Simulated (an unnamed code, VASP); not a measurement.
Two plane-wave programs on AlP

File INCAR:

```
ALGO = Normal ; EDIFF = 1E-6
ENCUT = 500 ; GGA = PE
GGA_COMPAT = F ; ISIF = 2
ISMEAR = -1 ; LASPH = T
LCHARG = F ; LREAL = F
LWAVE = F ; NBANDS = 11
NELM = 120 ; PREC = Accurate
SIGMA = 0.05
```

KPOINTS

```
k-points
0
Gamma
  8 8 8
```

The input POSCAR:

```
AlP
1.0
    0.0000000000      2.7255000000      2.7255000000
    2.7255000000      0.0000000000      2.7255000000
    2.7255000000      2.7255000000      0.0000000000
P Al
1 1
Direct
    0.7500000000      0.7500000000      0.7500000000
    0.0000000000      0.0000000000      0.0000000000
```

input.yaml

```yaml
crystal:
  lattice:
    - [0.0, 2.7255, 2.7255]
    - [2.7255, 0.0, 2.7255]
    - [2.7255, 2.7255, 0.0]
  atoms:
    - { symbol: P, position: [0.75, 0.75, 0.75] }
    - { symbol: Al, position: [0.0, 0.0, 0.0] }
hamiltonian:
  xc: pbe
  pseudopotentials: { kind: paw }
kpoints:
  mp_grid: { grid: [8, 8, 8] }
scf:
  occupations: { method: fermi_dirac, width: 0.05 }
output:
  forces: true
  stress: true
  eigenvalues: true
```

Alike in both runs: task single point; functional PBE; k mesh 8 × 8 × 8; occupations fermi-dirac, width 0.05 eV; no spin polarisation.

|  | VASP | unnamed code |
| --- | --- | --- |
| version | VASP 6.6.1 | unnamed code |
| potentials or method | VASP PAW PBE potentials, release 64 (P, Al) | unnamed-code PAW |
| plane-wave cutoff (eV) | 500 | 420 |
| valence electrons in the cell | 8 | 8 |

The unnamed code gave:

- gap on the k mesh at the Fermi level (eV): 1.57
- least direct gap on the mesh (eV): 3.35
- pressure (GPa): 2.7

Question: What did VASP give for the same quantities?

Answer: gap on the k mesh at the Fermi level (eV): 1.57; least direct gap on the mesh (eV): 3.35; pressure (GPa): 2.6.

With one functional, cell and mesh, what is left measures potentials, basis and numerics.

Run times:

|  | VASP | unnamed code |
| --- | --- | --- |
| wall time | not given | 0.91 s |
| run on | 1 core | 1 thread |
| processor | Intel Xeon Platinum 8375C (Ice Lake) | Intel Xeon at 2.3 GHz |
| launch command | `mpirun -np 1 vasp_std > vasp.out` | `dft run input.yaml --threads 1 --pin off --max-ram 3584MiB --backend cpu --events-out ev --progress --plain --runs-dir out` |

Each run was timed once on a host shared with other jobs, which can slow it. A run may also have computed things that aren't shown. The unnamed code was a development build. These times show the scale of the cost.
